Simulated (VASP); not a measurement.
# MgO in VASP: relaxation of the atoms with PBE+D3(BJ)

Aim: the relaxation of the atoms of MgO with PBE+D3(BJ).

Program: VASP 6.6.1. These are calculated values, not measurements. Logs are shortened: lines on timing, memory, paths and dates and some standing lists are left out, and cuts for length are marked.

## Step 1: The cell of the first run

The cell holds a slab with vacuum, 24 atoms: a = 5.951 Å, b = 5.951 Å, c = 22.073 Å, α = 90.00°, β = 90.00°, γ = 120.00°.

## Step 2: Relaxation of the atoms, PBE+D3(BJ)

INCAR

```
  PREC = Accurate
  ENCUT = 520
  EDIFF = 1E-6
  ISMEAR = 0
  SIGMA = 0.05
  LREAL = Auto
  LASPH = True
  NELM = 60
  ALGO = Normal
  ISIF = 2
  LWAVE = False
  LCHARG = False
  LDIPOL = True
  IDIPOL = 3
  DIPOL = 0.5 0.5 0.500
  GGA = PE
  IVDW = 12
  IBRION = 2
  NSW = 90
  EDIFFG = -0.03
```

KPOINTS

```
regular mesh
0
Gamma
  3 3 1
```

POSCAR

```
MgO
1.0
    5.9506164706      0.0000000000      0.0000000000
   -2.9753082353      5.1533850317      0.0000000000
    0.0000000000      0.0000000000     22.0733225033
O Mg
12 12
Selective dynamics
Direct
    0.1666666667      0.3333333333      0.3624284472  F F F
    0.1666666667      0.8333333333      0.3624284472  F F F
    0.6666666667      0.3333333333      0.3624284472  F F F
    0.6666666667      0.8333333333      0.3624284472  F F F
    0.5000000000      0.5000000000      0.4724856894  F F F
    0.5000000000      0.0000000000      0.4724856894  F F F
    0.0000000000      0.5000000000      0.4724856894  F F F
    0.0000000000      0.0000000000      0.4724856894  F F F
    0.8333333333      0.6666666667      0.5825429317  T T T
    0.8333333333      0.1666666667      0.5825429317  T T T
    0.3333333333      0.6666666667      0.5825429317  T T T
    0.3333333333      0.1666666667      0.5825429317  T T T
    0.3333333333      0.1666666667      0.4174570683  F F F
    0.3333333333      0.6666666667      0.4174570683  F F F
    0.8333333333      0.1666666667      0.4174570683  F F F
    0.8333333333      0.6666666667      0.4174570683  F F F
    0.6666666667      0.3333333333      0.5275143106  T T T
    0.6666666667      0.8333333333      0.5275143106  T T T
    0.1666666667      0.3333333333      0.5275143106  T T T
    0.1666666667      0.8333333333      0.5275143106  T T T
    0.0000000000      0.5000000000      0.6375715528  T T T
    0.0000000000      0.0000000000      0.6375715528  T T T
    0.5000000000      0.5000000000      0.6375715528  T T T
    0.5000000000      0.0000000000      0.6375715528  T T T
```

Potentials or basis: VASP PAW PBE potentials, release 64 (O, Mg).

The run is started by

```console
> cat potpaw_PBE.64/O/POTCAR potpaw_PBE.64/Mg/POTCAR > POTCAR
> mpirun -np 1 vasp_std > vasp.out
```

OUTCAR:

```text
PREC = Accurate
   ENCUT = 520
   EDIFF = 1E-6
   ISMEAR = 0
   LREAL = Auto
   LASPH = True
   NELM = 60
   ISIF = 2
   GGA = PE
   IVDW = 12
   IBRION = 2
   NSW = 90
   EDIFFG = -0.03
 IVDW          = 12

 ion  position               nearest neighbor table
   1  0.167  0.333  0.362-  13 2.10  14 2.10  15 2.10
   2  0.167  0.833  0.362-  14 2.10  13 2.10  16 2.10
   3  0.667  0.333  0.362-  15 2.10  16 2.10  13 2.10
   4  0.667  0.833  0.362-  16 2.10  15 2.10  14 2.10
   5  0.500  0.500  0.472-  13 2.10  16 2.10  14 2.10  18 2.10  19 2.10  17 2.10
   6  0.500  0.000  0.472-  14 2.10  15 2.10  13 2.10  17 2.10  20 2.10  18 2.10
   7  0.000  0.500  0.472-  15 2.10  14 2.10  16 2.10  20 2.10  17 2.10  19 2.10
   8  0.000  0.000  0.472-  16 2.10  13 2.10  15 2.10  19 2.10  18 2.10  20 2.10
   9  0.833  0.667  0.583-  18 2.10  22 2.10  23 2.10  17 2.10  20 2.10  21 2.10
  10  0.833  0.167  0.583-  17 2.10  21 2.10  24 2.10  18 2.10  22 2.10  19 2.10
  11  0.333  0.667  0.583-  20 2.10  24 2.10  21 2.10  19 2.10  23 2.10  18 2.10
  12  0.333  0.167  0.583-  19 2.10  23 2.10  22 2.10  20 2.10  17 2.10  24 2.10
  13  0.333  0.167  0.417-   1 2.10   5 2.10   8 2.10   2 2.10   6 2.10   3 2.10  14 2.98  16 2.98
                            14 2.98  16 2.98  15 2.98  15 2.98  19 2.98  20 2.98  17 2.98
  14  0.333  0.667  0.417-   2 2.10   6 2.10   7 2.10   1 2.10   4 2.10   5 2.10  13 2.98  15 2.98
                            13 2.98  15 2.98  16 2.98  16 2.98  20 2.98  19 2.98  18 2.98
  15  0.833  0.167  0.417-   3 2.10   7 2.10   6 2.10   4 2.10   1 2.10   8 2.10  14 2.98  16 2.98
[... 26 lines left out ...]
 A1 = (   5.9506164706,   0.0000000000,   0.0000000000)
 A2 = (  -2.9753082353,   5.1533850317,   0.0000000000)
 A3 = (   0.0000000000,   0.0000000000,  22.0733225033)

Analysis of symmetry for initial positions (statically):
=====================================================================
 Subroutine PRICEL returns following result:

  LATTYP: Found a hexagonal cell.
 ALAT       =     2.9753082353
 C/A-ratio  =     7.4188355483
[... 12 lines left out ...]
 Subroutine GETGRP returns: Found  6 space group operations
 (whereof  6 operations were pure point group operations)
 out of a pool of 24 trial point group operations.

The static configuration has the point symmetry C_3v.

Analysis of symmetry for dynamics (positions and initial velocities):
=====================================================================
 Subroutine PRICEL returns following result:

  LATTYP: Found a hexagonal cell.
 ALAT       =     2.9753082353
 C/A-ratio  =     7.4188355483
[... 12 lines left out ...]
 Subroutine GETGRP returns: Found  6 space group operations
 (whereof  6 operations were pure point group operations)
 out of a pool of 24 trial point group operations.

The dynamic configuration has the point symmetry C_3v.

Analysis of constrained symmetry for selective dynamics:
=====================================================================
 Subroutine PRICEL returns following result:

  LATTYP: Found a hexagonal cell.
 ALAT       =     2.9753082353
 C/A-ratio  =     7.4188355483
[... 12 lines left out ...]
 Subroutine GETGRP returns: Found  6 space group operations
 (whereof  6 operations were pure point group operations)
 out of a pool of 24 trial point group operations.

The constrained configuration has the point symmetry C_3v.

 Subroutine INISYM returns: Found  6 space group operations
 (whereof  6 operations are pure point group operations),
 and found     4 'primitive' translations

----------------------------------------------------------------------------------------

                                     Primitive cell

  volume of cell :     169.2241

  direct lattice vectors                    reciprocal lattice vectors
     2.975308235  0.000000000  0.000000000     0.336099631  0.194047212  0.000000000
    -1.487654118  2.576692516  0.000000000     0.000000000  0.388094425  0.000000000
     0.000000000  0.000000000 22.073322503     0.000000000  0.000000000  0.045303556

  length of vectors
     2.975308235  2.975308235 22.073322503     0.388094425  0.388094425  0.045303556

  position of ions in fractional coordinates (direct lattice)
     0.333333333  0.666666667  0.362428447
     0.000000000  0.000000000  0.472485689
     0.666666667  0.333333333  0.582542932
     0.666666667  0.333333333  0.417457068
     0.333333333  0.666666667  0.527514311
     0.000000000  0.000000000  0.637571553

  ion indices of the primitive-cell ions
   primitive index   ion index
                 1           1
                 2           7
                 3          12
                 4          13
                 5          19
                 6          21

----------------------------------------------------------------------------------------

 KPOINTS: regular mesh

Automatic generation of k-mesh.
 Grid dimensions read from file:
 generate k-points for:    3    3    1

 Generating k-lattice:

  Cartesian coordinates                     Fractional coordinates (reciprocal lattice)
     0.056016605  0.032341202  0.000000000     0.333333333  0.000000000  0.000000000
     0.000000000  0.064682404  0.000000000     0.000000000  0.333333333  0.000000000
     0.000000000  0.000000000  0.045303556     0.000000000  0.000000000  1.000000000

  Length of vectors
     0.064682404  0.064682404  0.045303556

  Shift w.r.t. Gamma in fractional coordinates (k-lattice)
     0.000000000  0.000000000  0.000000000

 Subroutine IBZKPT returns following result:
 ===========================================

 Found      3 irreducible k-points:

 Following reciprocal coordinates:
            Coordinates               Weight
  0.000000  0.000000  0.000000      1.000000
  0.333333 -0.000000  0.000000      6.000000
  0.333333  0.333333  0.000000      2.000000
   k-points           NKPTS =      3   k-points in BZ     NKDIM =      3   number of bands    NBANDS=     61
   number of dos      NEDOS =    301   number of ions     NIONS =     24
   total plane-waves  NPLWV = 387072
   dimension x,y,z NGX =    48 NGY =   48 NGZ =  168
   dimension x,y,z NGXF=    96 NGYF=   96 NGZF=  336
   ions per type =              12  12
   NGX,Y,Z   is equivalent  to a cutoff of  13.41, 13.41, 12.65 a.u.
   NGXF,Y,Z  is equivalent  to a cutoff of  26.82, 26.82, 25.31 a.u.
 SYSTEM =  unknown system
   PREC   = accura    normal or accurate (medium, high low for compatibility)
   ISTART =      0    job   : 0-new  1-cont  2-samecut
   ICHARG =      2    charge: 1-file 2-atom 10-const
   ISPIN  =      1    spin polarized calculation?
   LNONCOLLINEAR =      F non collinear calculations
   LSORBIT =      F    spin-orbit coupling
   LASPH  =      T    aspherical Exc in radial PAW
   ENCUT  =  520.0 eV  38.22 Ry    6.18 a.u.  11.06 11.06 41.04*2*pi/ulx,y,z
   NELM   =     60;   NELMIN=  2; NELMDL= -5     # of ELM steps
   EDIFF  = 0.1E-05   stopping-criterion for ELM
   LREAL  =      T    real-space projection
   EDIFFG = -.3E-01   stopping-criterion for IOM
   NSW    =     90    number of steps for IOM
   IBRION =      2    ionic relax: 0-MD 1-quasi-New 2-CG
   NFREE  =      1    steps in history (QN), initial steepest desc. (CG)
   ISIF   =      2    stress and relaxation
   ISYM   =      2    0-nonsym 1-usesym 2-fastsym
   POTIM  = 0.5000    time-step for ionic-motion
   TEBEG  =    0.0;   TEEND  =   0.0 temperature during run
   PSTRESS=    0.0 pullay stress
   NELECT =      96.0000    total number of electrons
   NUPDOWN=      -1.0000    fix difference up-down
   EMIN   =  10.00;   EMAX   =-10.00  energy-range for DOS
   EFERMI =   0.00;   METHOD = LEGACY
   ISMEAR =     0;   SIGMA  =   0.05  broadening in eV -4-tet -1-fermi 0-gaus
   EFERMI_NEDOS =   21; number of points for ismear=-14 and -15
   IALGO  =     38    algorithm
   IMIX   =      4    mixing-type and parameters
     AMIX     =   0.40;   BMIX     =  1.00
     AMIX_MAG =   1.60;   BMIX_MAG =  1.00
  volume/ion in A,a.u.               =      28.20       190.33
  Fermi-wavevector in a.u.,A,eV,Ry     =   0.853738  1.613330  9.916853  0.728868
  Thomas-Fermi vector in A             =   1.970226
   LORBIT       =      0    0 simple, 1 ext, 2 COOP (PROOUT), +10 PAW based schemes
   GGA     = PE    functional components
   LHFCALC =     F    Hartree Fock is set to
   AEXX    =    0.0000 exact exchange contribution
   IVDW    =    12    specifies the selected vdW correction
   LEPSILON=     F    determine dielectric tensor
   LRPA    =     F    only Hartree local field effects (RPA)
 conjugate gradient relaxation of ions
 non-spin polarized calculation
 Gauss-broadening in eV      SIGMA  =   0.05
  energy-cutoff  :      520.00
  volume of cell :      676.90
 maximum number of plane-waves:     18231
 NGX is ok and might be reduce to    48

 dipolmoment           0.000000      0.000000      0.249809 electrons x Angstroem

--------------------------------------- Ionic step        1  -------------------------------------------

 number of electron      96.0000021 magnetization

 Free energy of the ion-electron system (eV)
  ---------------------------------------------------
  ext. energy  EPLUGINS =         0.00000000
  ---------------------------------------------------
  free energy    TOTEN  =      -120.80578409 eV

  energy without entropy =     -120.76287415  energy(sigma->0) =     -120.78432912

------------------------ aborting loop because EDIFF is reached ----------------------------------------

 Edisp (eV)   -4.98097

 E8    (eV) :    -2.0307
[... 363 lines left out ...]
--------------------------------------- Ionic step        7  -------------------------------------------

 number of electron      96.0000015 magnetization

 dipolmoment           0.000000      0.000000     -0.931405 electrons x Angstroem

 Free energy of the ion-electron system (eV)
  ---------------------------------------------------
  ext. energy  EPLUGINS =         0.00000000
  ---------------------------------------------------
  free energy    TOTEN  =      -121.14620244 eV

  energy without entropy =     -121.11157662  energy(sigma->0) =     -121.12888953

 E-fermi :  -3.0779     XC(G=0):  -4.6171

 val. band max:       -3.1129116579   @ k =   0.3333   0.3333   0.0000
 cond. band min:      -3.0627594823   @ k =   0.3333  -0.0000   0.0000
 fundamental gap:      0.0501521757
 Fermi energy:        -3.0779099700

 k-point     1 :       0.0000    0.0000    0.0000
  band No.  band energies     occupation
      1     -22.9909      2.00000
      2     -22.1051      2.00000
      3     -22.1051      2.00000
      4     -22.1051      2.00000
      5     -21.8576      2.00000
      6     -21.1066      2.00000
[... 178 lines left out ...]
     59       2.9386      0.00000
     60       2.9386      0.00000
 [bands above 60 left out]

------------------------ aborting loop because EDIFF is reached ----------------------------------------

 vacuum level on the upper side and lower side of the slab       (xc-potential included)        -2.688         2.677

 Edisp (eV)   -4.99441

 E8    (eV) :    -2.0372

  FORCE on cell =-STRESS in cart. coord.  units (eV):
  Direction    XX          YY          ZZ          XY          YZ          ZX
  --------------------------------------------------------------------------------------
  -------------------------------------------------------------------------------------
  Total       2.25243     2.25243    -0.28439     0.00000    -0.00000     0.00000
  in kB       5.33139     5.33139    -0.67313     0.00000    -0.00000     0.00000
  external pressure =        3.33 kB  Pullay stress =        0.00 kB
[... 39 lines left out ...]
  FREE ENERGIE OF THE ION-ELECTRON SYSTEM (eV)
  ---------------------------------------------------
  free  energy   TOTEN  =      -126.1406109311 eV

  energy  without entropy=     -126.1059851150  energy(sigma->0) =     -126.12329802

 reached required accuracy - stopping structural energy minimisation

 vacuum level on the upper side and lower side of the slab         1.509         7.004
```

It took 21 min on 1 thread of AMD EPYC 9R45 (Zen 5), shared host; peak memory 0.84 GiB.

What came out:

| Property | Result |
| --- | --- |
| Free energy | -126.1406 eV |
| Energy gained by relaxing | 14.7 meV/atom |
| Ionic steps | 7 |
| Band gap on the k mesh | zero (bands 48 and 49 overlap by 0.49 eV) |
| Dispersion energy per atom | -0.208 eV |

The path:
```csv
step,energy change (eV),largest force on free atoms (eV/Å),pressure (GPa)
1,0.0000,1.4452,0.05
2,-0.3317,0.2428,0.10
3,-0.3458,0.1833,0.17
4,-0.3507,0.0565,0.25
5,-0.3509,0.0579,0.25
6,-0.3519,0.0460,0.27
7,-0.3539,0.0230,0.33
```

Final structure:
```
CELL_PARAMETERS angstrom
5.95062 0.00000 0.00000
-2.97531 5.15339 0.00000
0.00000 0.00000 22.07332
ATOMIC_POSITIONS crystal
O 0.16667 0.33333 0.36243
O 0.16667 0.83333 0.36243
O 0.66667 0.33333 0.36243
O 0.66667 0.83333 0.36243
O 0.50000 0.50000 0.47249
O 0.50000 0.00000 0.47249
O 0.00000 0.50000 0.47249
O 0.00000 0.00000 0.47249
O 0.83333 0.66667 0.58476
O 0.83333 0.16667 0.58476
O 0.33333 0.66667 0.58476
O 0.33333 0.16667 0.58476
Mg 0.33333 0.16667 0.41746
Mg 0.33333 0.66667 0.41746
Mg 0.83333 0.16667 0.41746
Mg 0.83333 0.66667 0.41746
Mg 0.66667 0.33333 0.52343
Mg 0.66667 0.83333 0.52343
Mg 0.16667 0.33333 0.52343
Mg 0.16667 0.83333 0.52343
Mg 0.00000 0.50000 0.63628
Mg 0.00000 0.00000 0.63628
Mg 0.50000 0.50000 0.63628
Mg 0.50000 0.00000 0.63628
```

Levels at points of the mesh, in eV from the Fermi level:
| k point | band 44 | band 45 | band 46 | band 47 | band 48 | band 49 | band 50 | band 51 |
| --- | --- | --- | --- | --- | --- | --- | --- | --- |
| (0.00, 0.00, 0.00) | -0.21 | -0.05 | -0.05 | -0.05 | 0.46 | 0.46 | 1.78 | 1.78 |

Caveat: the k points lie up to 0.41 Å⁻¹ apart.

The gap in the log of VASP goes by the Fermi energy; the results here count the filled bands.